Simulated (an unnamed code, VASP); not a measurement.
# Ga in VASP and in the unnamed code

INCAR

```
PREC = Accurate
ENCUT = 600
EDIFF = 1E-6
ISMEAR = 0
SIGMA = 0.1
LREAL = False
LASPH = True
NELM = 60
ALGO = Normal
ISIF = 3
LWAVE = False
LCHARG = False
GGA = PE
IBRION = 2
NSW = 90
EDIFFG = -0.04
```

File KPOINTS:

```
Automatic mesh
0
Gamma
  6 6 6
```

The input POSCAR:

```
Ga
1.0
    4.2805249700      0.0000000000      0.0000000000
   -2.1402624800      3.7070433600      0.0000000000
    0.0000000000      0.0000000000      2.5759566400
Ga
2
Direct
    0.3333333300      0.6666666700      0.5000000000
    0.6666666700      0.3333333300      0.5000000000
```

Input for the unnamed code:

```yaml
crystal:
  lattice:
    - [4.28052497, 0.0, 0.0]
    - [-2.14026248, 3.70704336, 0.0]
    - [0.0, 0.0, 2.57595664]
  atoms:
    - { symbol: Ga, position: [0.33333333, 0.66666667, 0.5] }
    - { symbol: Ga, position: [0.66666667, 0.33333333, 0.5] }
basis:
  ecutwfc: 420
kpoints:
  mp_grid: { grid: [6, 6, 6] }
hamiltonian:
  xc: pbe
scf:
  occupations: { method: gaussian, width: 0.1 }
  lower_state_search: "off"
output:
  forces: true
  stress: true
  eigenvalues: true
relax:
  adjacent_minimum: "off"
  f_tol: 0.04
  max_steps: 70
  cell: { stress_tol: 0.4 }
```

Alike in both runs: task relaxation of cell and atoms; functional PBE; k mesh 6 × 6 × 6; occupations gaussian, width 0.1 eV; no spin polarisation.

```csv
,VASP,unnamed code
version,VASP 6.6.1,unnamed code
potentials or method,"VASP PAW PBE potentials, release 64 (Ga_d), cutoff 600 eV","scalar-relativistic, plane waves, PAW"
valence electrons in the cell,26,26
```

VASP gave:

- gap on the k mesh at the Fermi level, each at its own relaxed structure (eV): none
- relaxed volume (Å³/atom): 23.52
- relaxed cell length with the largest relative difference (Å): 2.730

**Question.** Which values does the unnamed code return?

**Answer.** gap on the k mesh at the Fermi level, each at its own relaxed structure (eV): none; relaxed volume (Å³/atom): 23.51; relaxed cell length with the largest relative difference (Å): 2.728.

A gap of «none» marks a metal or a gap that the smearing closes.

The k mesh is coarse, so the values compare programs but aren't converged. Noted on VASP's run: the volume moved by over 15 %.

Time and hardware:

|  | VASP | unnamed code |
| --- | --- | --- |
| wall time | not given | 7.4 s |
| run on | 1 core | 1 thread |
| processor | Intel Xeon 6975P-C (Granite Rapids) | Arm Neoverse V1 |
| launch command | `mpirun -np 1 vasp_std > vasp.out` | `dft run input.yaml --threads 1 --pin off --max-ram 2560MiB --backend cpu --events-out ev --progress --plain --runs-dir out` |

Each run was timed once on a shared host, so it is rough. The unnamed code's time covers its whole relaxation, of 5 steps. The unnamed code was a development build. These times show the scale of the cost.
